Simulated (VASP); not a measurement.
Crystal: CuO.

```xyz
4
Lattice="2.3418 -1.7113 0.0000 2.3418 1.7113 0.0000 -0.8500 0.0000 5.0579" Properties=species:S:1:pos:R:3 pbc="T T T"
Cu    0.7459   -0.8557    2.5289
Cu    1.1709    0.8557    0.0000
O     1.7043    0.2793    3.7934
O     2.1293   -0.2793    1.2645
```

Base run:

| Property | Result |
| --- | --- |
| Program | VASP 6.6.1 |
| Functional | PBEsol |
| Potentials or basis | VASP PAW PBE potentials, release 64 (Cu_sv_GW, O) |
| Cutoff | 820 eV |
| k mesh | 10 × 10 × 5 |
| Occupations | fermi-dirac, width 0.05 eV |
| Spin | no spin polarisation |
| Hubbard terms | Cu d U = 4.0 eV |

Its results: band gap on the k mesh zero (bands 25 and 26 overlap by 0.62 eV); pressure -3.6 GPa; largest force 0.281 eV/Å.

Problem. The run is repeated on the same cell with these changes: hubbard terms from Cu d U = 4.0 eV to Cu d U = 8.0 eV. What comes out?

Solution. Band gap on the k mesh zero (bands 25 and 26 overlap by 0.62 eV); pressure -5.0 GPa; largest force 0.213 eV/Å.

Caveats: the cell stands under tension; the PAW data sets were made with another functional, which shifts forces and pressure a little; U without spin polarisation on a metal has little footing.

Cost: of two timed runs behind this (PBEsol+U single point; inputs of 4 atoms), the shorter took 3 min of wall time and the longer 5.5 min, on one MPI rank of Intel Xeon 6975P-C (Granite Rapids) or Intel Xeon Platinum 8488C (Sapphire Rapids). Launch command: `mpirun -np 1 vasp_std > vasp.out`. The hosts were shared with other jobs.
